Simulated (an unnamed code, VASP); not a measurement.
**One calculation of InSb3, two programs**

File INCAR:

```
ALGO = Normal ; EDIFF = 1E-6
ENCUT = 500 ; GGA = PE
GGA_COMPAT = False ; ISIF = 2
ISMEAR = 0 ; IVDW = 12
LASPH = True ; LCHARG = False
LREAL = False ; LWAVE = False
NBANDS = 22 ; NELM = 120
PREC = Accurate ; SIGMA = 0.15
```

KPOINTS

```
k-points
0
Gamma
  8 8 8
```

The input POSCAR:

```
InSb3
1.0
    4.7333130259      0.0000000000      0.0000000000
    0.0000000000      4.7333130259      0.0000000000
    0.0000000000      0.0000000000      4.7333130259
In Sb
1 3
Direct
    0.0106610934     -0.0133821738      0.0072188239
    0.4967518187     -0.0070425177      0.5167854383
    0.0071831489      0.5094041617      0.4941768553
    0.4854039390      0.5110205298     -0.0181811175
```

Input for the unnamed code:

```yaml
crystal:
  lattice:
    - [4.7333130259, 0.0, 0.0]
    - [0.0, 4.7333130259, 0.0]
    - [0.0, 0.0, 4.7333130259]
  atoms:
    - { symbol: In, position: [0.0106610934, -0.0133821738, 0.0072188239] }
    - { symbol: Sb, position: [0.4967518187, -0.0070425177, 0.5167854383] }
    - { symbol: Sb, position: [0.0071831489, 0.5094041617, 0.4941768553] }
    - { symbol: Sb, position: [0.485403939, 0.5110205298, -0.0181811175] }
basis:
  ecutwfc: 420
kpoints:
  mp_grid: { grid: [8, 8, 8] }
hamiltonian:
  xc: pbe
  dispersion: d3bj
scf:
  occupations: { method: gaussian, width: 0.15 }
output:
  forces: true
  stress: true
  eigenvalues: true
  write_density: true
  write_potential: true
  elf: true
  volumetric_format: npy
```

Change from the starting cell: all atoms moved at random, sigma 0.1 Å a component.

Alike in both runs: task single point; functional PBE; dispersion D3(BJ); k mesh 8 × 8 × 8; occupations gaussian, width 0.15 eV; no spin polarisation.

|  | VASP | unnamed code |
| --- | --- | --- |
| version | VASP 6.6.1 | unnamed code |
| potentials or method | VASP PAW PBE potentials, release 64 (In_d, Sb) | scalar-relativistic, plane waves, PAW |
| plane-wave cutoff (eV) | 500 | 420 |
| valence electrons in the cell | 28 | 58 |

|  | VASP | unnamed code | unnamed code less VASP |
| --- | --- | --- | --- |
| gap on the k mesh at the Fermi level (eV) | none | none | - |
| pressure (GPa) | 0.4 | 0.5 | +0.08 |
| traceless stress, the component that is largest in VASP (GPa) | -0.19 | -0.18 | +0.006 |
| rms of the force components (eV/Å) | 0.178 | 0.177 | -0.0011 |

Atom by atom the forces differ by 0.002 eV/Å (rms over components). A gap of «none» marks a metal or a gap that the smearing closes. VASP's potentials hold 28 valence electrons a cell and the unnamed code's 58, so a difference there can come from the potentials and not from the codes.

Neither program's run includes spin-orbit coupling.

Time and hardware:

|  | unnamed code | VASP |
| --- | --- | --- |
| wall time | 23 s | not given |
| run on | 2 threads | 1 core |
| processor | Intel Xeon 6975P-C (Granite Rapids) | virtual AMD Turin |
| launch command | `dft run input.yaml --threads 2 --pin off --max-ram 5120MiB --backend cpu --events-out ev --progress --plain --runs-dir out` | `mpirun -np 1 vasp_std > vasp.out` |

Each run was timed once on a shared host, so it is rough. A time includes anything else that the run computed. The unnamed code was a development build. These times show the scale of the cost.
